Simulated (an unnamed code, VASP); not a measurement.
## Rb: VASP beside the unnamed code

POSCAR

```
Rb
1.0
   -2.8677202310      2.8677202310      2.8677202310
    2.8677202310     -2.8677202310      2.8677202310
    2.8677202310      2.8677202310     -2.8677202310
Rb
1
Direct
    0.0000000000      0.0000000000      0.0000000000
```

INCAR.step1

```
SYSTEM = Rb
PREC = Accurate
ENCUT = 520
ISMEAR = -1
SIGMA = 0.6
LREAL = .False.
LASPH = .True.
NELM = 60
NBANDS = 10
GGA = PE
ALGO = Normal
EDIFF = 1E-4
LWAVE = .True.
LCHARG = .False.
```

The input INCAR.step2:

```
SYSTEM = Rb
PREC = Accurate
ENCUT = 520
EDIFF = 1E-7
ISMEAR = -1
SIGMA = 0.6
LREAL = .False.
LASPH = .True.
NELM = 60
ALGO = Normal
ISIF = 2
LWAVE = .False.
LCHARG = .False.
METAGGA = R2SCAN
LMIXTAU = .True.
NBANDS = 10
ISTART = 1
```

The input KPOINTS:

```
Automatic mesh
0
Gamma
  8 8 8
  0 0 0
```

Input for the unnamed code:

```yaml
crystal:
  lattice:
    - [-2.867720231, 2.867720231, 2.867720231]
    - [2.867720231, -2.867720231, 2.867720231]
    - [2.867720231, 2.867720231, -2.867720231]
  atoms:
    - { symbol: Rb, position: [0.0, 0.0, 0.0] }
hamiltonian:
  xc: r2scan
  pseudopotentials:
    kind: paw
    paw:
      Rb: "pseudopotentials/Rb.paw"
basis:
  ecutwfc: 500
  fft_grid_basis: typed
kpoints:
  mp_grid: { grid: [8, 8, 8], shift: [0, 0, 0] }
magnetization:
  spin_polarized: false
scf:
  occupations: { method: fermi_dirac, width: 0.6 }
  lower_state_search: "off"
output:
  stress: true
```

Alike in both runs: task single point; functional r2SCAN; k mesh 8 × 8 × 8; occupations fermi-dirac, width 0.6 eV; no spin polarisation.

|  | VASP | unnamed code |
| --- | --- | --- |
| version | VASP 6.6.1 | unnamed code |
| potentials or method | VASP PAW PBE potentials, release 64 (Rb_sv) | plane waves (500 eV) with PAW, scalar-relativistic |
| plane-wave cutoff (eV) | 520 | 500 |
| valence electrons in the cell | 9 | 9 |

VASP gave:

| Quantity | Value |
| --- | --- |
| pressure (GPa) | 0.3 |

Question: What did the unnamed code give for the same quantities?

Answer: Pressure (GPa): 0.2.

VASP's potentials were made for PBE, not for r2SCAN.

Cost of the runs:

- unnamed code: 3.2 s of wall time on 2 threads of an Arm Neoverse V1, started by `dft run input.yaml --threads 2 --pin off --max-ram 5120MiB --backend cpu --events-out ev --progress --plain --runs-dir out`.

Each run was timed once on a shared host, so it is rough. A time includes anything else that the run computed. The unnamed code was a development build.
